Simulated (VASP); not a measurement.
HfN:

```
CELL_PARAMETERS angstrom
3.19047 0.00000 0.00000
1.59523 2.76302 0.00000
1.59523 0.92101 2.60500
ATOMIC_POSITIONS crystal
Hf 0.00000 0.00000 0.00000
N 0.50000 0.50000 0.50000
```

- Program: VASP 6.6.1
- Task: relaxation of cell and atoms
- Functional: LDA
- Potentials or basis: VASP PAW LDA potentials, release 64 (Hf_pv, N)
- Cutoff: 600 eV
- k mesh: 13 × 13 × 13
- Occupations: methfessel-paxton, width 0.05 eV
- Spin: no spin polarisation

At the start: pressure -9.6 GPa; volume 11.48 Å³/atom.

Question: Where does the relaxation end?

Answer: Over 4 steps the energy falls by 11.8 meV/atom and the volume is 11.10 Å³/atom (-3.3 %); space group Fm-3m (No. 225, to 0.1 Å) before and after.

The path:
```tsv
step	energy change (eV)	largest force (eV/Å)	pressure (GPa)	volume (Å³)
1	0.0000	0.0000	-9.63	22.96
2	0.0807	0.0000	24.30	20.74
3	-0.0235	0.0000	-0.24	22.22
4	-0.0235	0.0000	-0.02	22.21
```

Final structure:
```
Hf N
1.0
     3.15496    0.00000    0.00000
     1.57748    2.73228    0.00000
     1.57748    0.91076    2.57601
Hf N
1 1
Direct
  0.00000 0.00000 0.00000
  0.50000 0.50000 0.50000
```

Caveat: an odd number of electrons without spin polarisation forces a metal; a magnetic or distorted state may lie lower.

Time and hardware: the LDA cell relaxation behind this (2 atoms in its input) took 43 s of wall time on one MPI rank of Intel Xeon 8481C. Command: `mpirun -np 1 vasp_std > vasp.out`. The host was shared, so the time is rough.
